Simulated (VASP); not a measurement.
Wanted: the native input for a VASP 6.6.1 run.

* Task: single point
* Functional: PBE
* Potentials or basis: VASP PAW PBE potentials, release 64 (Hf_pv, O)
* Cutoff: 520 eV
* k mesh: 4 × 5 × 4
* Occupations: fermi-dirac, width 0.05 eV
* Spin: no spin polarisation
* Dipole correction: no
* Further INCAR settings: ALGO = Normal; EDIFF = 1e-07; NBANDS = 56

The structure of HfO2 lies in POSCAR:

```
HfO2
1.0
    5.2936018260      0.0000000000      0.0000000000
    0.0000000000      5.0690646522      0.0000000000
    0.0000000000      0.0000000000      5.1011018662
Hf O
4 8
Direct
    0.9674092982      0.7337038201      0.7400055511
    0.5325907018      0.7337038201      0.2400055511
    0.4674092982      0.2662961799      0.7400055511
    0.0325907018      0.2662961799      0.2400055511
    0.6345856455      0.9323823323      0.8831568248
    0.8654143545      0.9323823323      0.3831568248
    0.2292208543      0.5372072811      0.4898376241
    0.2707791457      0.5372072811      0.9898376241
    0.7707791457      0.4627927189      0.9898376241
    0.7292208543      0.4627927189      0.4898376241
    0.1345856455      0.0676176677      0.8831568248
    0.3654143545      0.0676176677      0.3831568248
```

One way to write it, as run:

INCAR

```
ALGO = Normal ; EDIFF = 1E-7
ENCUT = 520 ; GGA = PE
ISIF = 2 ; ISMEAR = -1
LASPH = T ; LCHARG = F
LREAL = F ; LWAVE = F
NBANDS = 56 ; NELM = 100
PREC = Accurate ; SIGMA = 0.05
```

KPOINTS

```
k-points
0
Gamma
  4 5 4
```

Potentials or basis: VASP PAW PBE potentials, release 64 (Hf_pv, O).

Run with:

```sh
$ cat potpaw_PBE.64/Hf_pv/POTCAR potpaw_PBE.64/O/POTCAR > POTCAR
$ mpirun -np 1 vasp_std > vasp.out
```

It gave:

```yaml
Pressure: -3.1 GPa
Largest_force: 0.059 eV/Å
Band_gap_on_the_k_mesh: 4.38 eV (least direct gap 4.62 eV)
```

Caveat: the cell stands under tension; spin-orbit coupling is left out, which moves the levels of the heavy elements.

Run time: 2.5 min on 1 thread of AMD EPYC 9R14 (Zen 4), with other jobs on the host, peak memory 0.3 GiB.
